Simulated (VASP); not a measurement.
# Si4W2Cl in VASP: single point with PBE

Aim: the single point of Si4W2Cl with PBE.

Everything below comes from runs of VASP 6.6.1. Logs are shortened: lines on timing, memory, paths and dates and some standing lists are left out, and cuts for length are marked.

### Step 1. The cell of the first run

The cell holds a slab with vacuum, 7 atoms: a = 3.229 Å, b = 3.229 Å, c = 21.937 Å, α = 90.00°, β = 90.00°, γ = 90.00°.

### Step 2. Single point, PBE

Input file INCAR:

```
PREC     = Accurate       # precision mode
ENCUT    = 520            # plane-wave cutoff, eV
EDIFF    = 1E-7           # SCF threshold, eV
ISMEAR   = 0              # smearing method
SIGMA    = 0.1            # smearing width, eV
LREAL    = F              # projectors in reciprocal space
LASPH    = T              # aspherical terms in the spheres
NELM     = 100            # most SCF steps
ALGO     = Normal         # electronic algorithm
ISIF     = 2              # what is computed and relaxed
LWAVE    = F              # write WAVECAR
LCHARG   = F              # write CHGCAR
LDIPOL   = T            
IDIPOL   = 3            
DIPOL    = 0.5 0.5 0.363
GGA      = PE             # functional
NBANDS   = 34             # bands
```

Input file KPOINTS:

```
Automatic mesh
0
Gamma
  8 8 1
```

Input file POSCAR:

```
Si4W2Cl
1.0
    3.2290359795      0.0000000000      0.0000000000
    0.0000000000      3.2290359795      0.0000000000
    0.0000000000      0.0000000000     21.9368337387
Si W Cl
4 2 1
Direct
    0.0000000000      0.0000000000      0.1823417202
    0.0000000000      0.0000000000      0.3010024140
    0.5000000000      0.5000000000      0.3590131320
    0.5000000000      0.5000000000      0.4757675544
    0.5000000000      0.5000000000      0.2416720671
    0.0000000000      0.0000000000      0.4178417948
    0.5000000000      1.0000000000      0.5605992915
```

Potentials or basis: VASP PAW PBE potentials, release 64 (Si, W_sv, Cl).

Run with:

```sh
cat potpaw_PBE.64/Si/POTCAR potpaw_PBE.64/W_sv/POTCAR potpaw_PBE.64/Cl/POTCAR > POTCAR
mpirun -np 1 vasp_std > vasp.out
```

OUTCAR:

```text
PREC = Accurate
   ENCUT = 520
   EDIFF = 1E-7
   ISMEAR = 0
   LREAL = F
   LASPH = T
   NELM = 100
   ISIF = 2
   GGA = PE

 ion  position               nearest neighbor table
   1  0.000  0.000  0.182-   2 2.60   5 2.63   5 2.63   5 2.63   5 2.63
   2  0.000  0.000  0.301-   6 2.56   1 2.60   3 2.61   3 2.61   3 2.61   3 2.61   5 2.63   5 2.63
                             5 2.63   5 2.63
   3  0.500  0.500  0.359-   4 2.56   5 2.57   2 2.61   2 2.61   2 2.61   2 2.61   6 2.62   6 2.62
                             6 2.62   6 2.62
   4  0.500  0.500  0.476-   7 2.46   7 2.46   3 2.56   6 2.61   6 2.61   6 2.61   6 2.61
   5  0.500  0.500  0.242-   3 2.57   1 2.63   1 2.63   1 2.63   1 2.63   2 2.63   2 2.63   2 2.63
                             2 2.63
   6  0.000  0.000  0.418-   2 2.56   4 2.61   4 2.61   4 2.61   4 2.61   3 2.62   3 2.62   3 2.62
                             3 2.62
   7  0.500  0.000  0.561-   4 2.46   4 2.46

  LATTYP: Found a simple tetragonal cell.
 ALAT       =     3.2290359795
 C/A-ratio  =     6.7936170046

  Lattice vectors:

 A1 = (   3.2290359795,   0.0000000000,   0.0000000000)
 A2 = (   0.0000000000,   3.2290359795,   0.0000000000)
 A3 = (   0.0000000000,   0.0000000000,  21.9368337387)

Analysis of symmetry for initial positions (statically):
=====================================================================
 Subroutine PRICEL returns:
 Original cell was already a primitive cell.

 Routine SETGRP: Setting up the symmetry group for a
 simple tetragonal supercell.

 Subroutine GETGRP returns: Found  4 space group operations
 (whereof  4 operations were pure point group operations)
 out of a pool of 16 trial point group operations.

The static configuration has the point symmetry C_2v.

Analysis of symmetry for dynamics (positions and initial velocities):
=====================================================================
 Subroutine PRICEL returns:
 Original cell was already a primitive cell.

 Routine SETGRP: Setting up the symmetry group for a
 simple tetragonal supercell.

 Subroutine GETGRP returns: Found  4 space group operations
 (whereof  4 operations were pure point group operations)
 out of a pool of 16 trial point group operations.

The dynamic configuration has the point symmetry C_2v.

 Subroutine INISYM returns: Found  4 space group operations
[... 114 lines left out ...]
   POTIM  = 0.5000    time-step for ionic-motion
   TEBEG  =    0.0;   TEEND  =   0.0 temperature during run
   PSTRESS=    0.0 pullay stress
   NELECT =      51.0000    total number of electrons
   NUPDOWN=      -1.0000    fix difference up-down
   EMIN   =  10.00;   EMAX   =-10.00  energy-range for DOS
   EFERMI =   0.00;   METHOD = LEGACY
   ISMEAR =     0;   SIGMA  =   0.10  broadening in eV -4-tet -1-fermi 0-gaus
   EFERMI_NEDOS =   21; number of points for ismear=-14 and -15
   IALGO  =     38    algorithm
   IMIX   =      4    mixing-type and parameters
     AMIX     =   0.40;   BMIX     =  1.00
     AMIX_MAG =   1.60;   BMIX_MAG =  1.00
  volume/ion in A,a.u.               =      32.68       220.50
  Fermi-wavevector in a.u.,A,eV,Ry     =   0.992716  1.875961 13.408336  0.985485
  Thomas-Fermi vector in A             =   2.124547
   LORBIT       =      0    0 simple, 1 ext, 2 COOP (PROOUT), +10 PAW based schemes
   GGA     = PE    functional components
   LHFCALC =     F    Hartree Fock is set to
   AEXX    =    0.0000 exact exchange contribution
   IVDW    =     0    specifies the selected vdW correction
   LEPSILON=     F    determine dielectric tensor
   LRPA    =     F    only Hartree local field effects (RPA)
 non-spin polarized calculation
 Gauss-broadening in eV      SIGMA  =   0.10
  energy-cutoff  :      520.00
  volume of cell :      228.73
 maximum number of plane-waves:      6214
   NGX = 13   NGY = 13   NGZ = 81

 dipolmoment           0.000000      0.000000     -0.093050 electrons x Angstroem

 number of electron      50.9999999 magnetization

 dipolmoment           0.000000      0.000000      0.060790 electrons x Angstroem

 Free energy of the ion-electron system (eV)
  ---------------------------------------------------
  ext. energy  EPLUGINS =         0.00000000
  ---------------------------------------------------
  free energy    TOTEN  =       -49.50414410 eV

  energy without entropy =      -49.48519387  energy(sigma->0) =      -49.49466899

 E-fermi :   1.8771     XC(G=0):  -6.1307

 val. band max:        1.8674202240   @ k =   0.3750   0.0000   0.0000
 cond. band min:       1.9064039863   @ k =   0.0000   0.3750   0.0000
 fundamental gap:      0.0389837622
 Fermi energy:         1.8770884749

 k-point     1 :       0.0000    0.0000    0.0000
  band No.  band energies     occupation
      1     -71.9766      2.00000
      2     -71.8484      2.00000
      3     -36.2468      2.00000
      4     -36.2195      2.00000
      5     -36.1604      2.00000
      6     -36.1029      2.00000
[... 877 lines left out ...]
     33       5.5301      0.00000
     34       5.7173      0.00000

 [... further k-points ...]

------------------------ aborting loop because EDIFF is reached ----------------------------------------

 vacuum level on the upper side and lower side of the slab       (xc-potential included)         0.483        -0.534

  FORCE on cell =-STRESS in cart. coord.  units (eV):
  Direction    XX          YY          ZZ          XY          YZ          ZX
  --------------------------------------------------------------------------------------
  -------------------------------------------------------------------------------------
  Total        0.9833678     -2.3962485      0.3602578      0.0000000      0.0000000      0.0000000
  in kB        6.8882172    -16.7850531      2.5235056      0.0000000      0.0000000      0.0000000
  external PRESSURE =      -2.4577768 kB  Pullay stress =       0.0000000 kB

 VOLUME and BASIS-vectors are now :
 -----------------------------------------------------------------------------
  energy-cutoff  :      520.00
  volume of cell :      228.73
      direct lattice vectors                 reciprocal lattice vectors
     3.229035979  0.000000000  0.000000000     0.309689953  0.000000000  0.000000000
     0.000000000  3.229035979  0.000000000     0.000000000  0.309689953  0.000000000
     0.000000000  0.000000000 21.936833739     0.000000000  0.000000000  0.045585430

 POSITION                                       TOTAL-FORCE (eV/Angst)
 -----------------------------------------------------------------------------------
      0.00000      0.00000      4.00000         0.000000      0.000000      0.486060
      0.00000      0.00000      6.60304         0.000000      0.000000     -0.523208
      1.61452      1.61452      7.87561         0.000000      0.000000     -0.439077
      1.61452      1.61452     10.43683         0.000000      0.000000      0.826412
      1.61452      1.61452      5.30152         0.000000      0.000000      0.014107
      0.00000      0.00000      9.16613         0.000000      0.000000     -0.367414
      1.61452      0.00000     12.29777         0.000000      0.000000      0.003119
 -----------------------------------------------------------------------------------
    total drift:                                0.000000     -0.000000     -0.000081

  FREE ENERGIE OF THE ION-ELECTRON SYSTEM (eV)
  ---------------------------------------------------
  free  energy   TOTEN  =       -49.5041441016 eV

  energy  without entropy=      -49.4851938716  energy(sigma->0) =      -49.49466899

 vacuum level on the upper side and lower side of the slab         7.288         6.241
```

OSZICAR:

```text
N       E                     dE             d eps       ncg     rms          rms(c)
DAV:   1     0.411824435327E+03    0.41182E+03   -0.26571E+04  2036   0.129E+03
DAV:   2    -0.260578754068E+02   -0.43788E+03   -0.42595E+03  2116   0.330E+02
DAV:   3    -0.511202377609E+02   -0.25062E+02   -0.24428E+02  2144   0.739E+01
[... 22 lines left out ...]
DAV:  26    -0.495041414229E+02   -0.10517E-05   -0.14848E-08  1192   0.616E-04    0.390E-04
DAV:  27    -0.495041434656E+02   -0.20427E-05   -0.35527E-08  1162   0.466E-04    0.267E-04
DAV:  28    -0.495041438307E+02   -0.36514E-06   -0.74901E-09  1198   0.264E-04    0.157E-04
DAV:  29    -0.495041440869E+02   -0.25614E-06   -0.17730E-08  1128   0.357E-04    0.103E-04
DAV:  30    -0.495041441016E+02   -0.14767E-07   -0.19407E-09  1088   0.163E-04
   1 F= -.49504144E+02 E0= -.49494669E+02  d E =-.189502E-01
```

stdout:

```text
POSCAR found type information on POSCAR SiW Cl
 POSCAR found :  3 types and       7 ions
 scaLAPACK will be used
 LDA part: xc-table for (Slater+PW92), standard interpolation
 POSCAR, INCAR and KPOINTS ok, starting setup
 FFT: planning ... GRIDC
 FFT: planning ... GRID_SOFT
 FFT: planning ... GRID
 WAVECAR not read
 entering main loop
```

It took 11 min on 1 thread of Intel Xeon 8259CL, shared host; peak memory 0.41 GiB.

What came out:

| Item | Value |
| --- | --- |
| Free energy | -49.5041 eV |
| Largest force | 0.826 eV/Å |
| Band gap on the k mesh | zero (an odd number of electrons rules out a gap without spin polarisation) |

Forces in eV/Å, atoms in the order of the input:
```
Si   0.000  0.000  0.486
Si   0.000  0.000 -0.523
Si   0.000  0.000 -0.439
Si   0.000  0.000  0.826
W    0.000  0.000  0.014
W    0.000  0.000 -0.367
Cl   0.000  0.000  0.003
```

Levels at points of the mesh, in eV from the Fermi level:
```tsv
k point	band 24	band 25	band 26	band 27	band 28	band 29
(0.00, 0.00, 0.00)	-0.57	0.72	0.76	0.94	0.96	0.98
(0.50, 0.00, 0.00)	-1.47	-0.29	-0.28	-0.11	2.09	2.73
(0.00, 0.50, 0.00)	-0.46	-0.21	-0.11	0.08	1.12	2.70
(0.50, 0.50, 0.00)	-2.00	-1.44	-1.02	1.07	1.30	2.98
```

Caveat: spin-orbit coupling is left out, which moves the levels of the heavy elements; an odd number of electrons without spin polarisation forces a metal; a magnetic or distorted state may lie lower.

The gap in the log of VASP goes by the Fermi energy; the results here count the filled bands.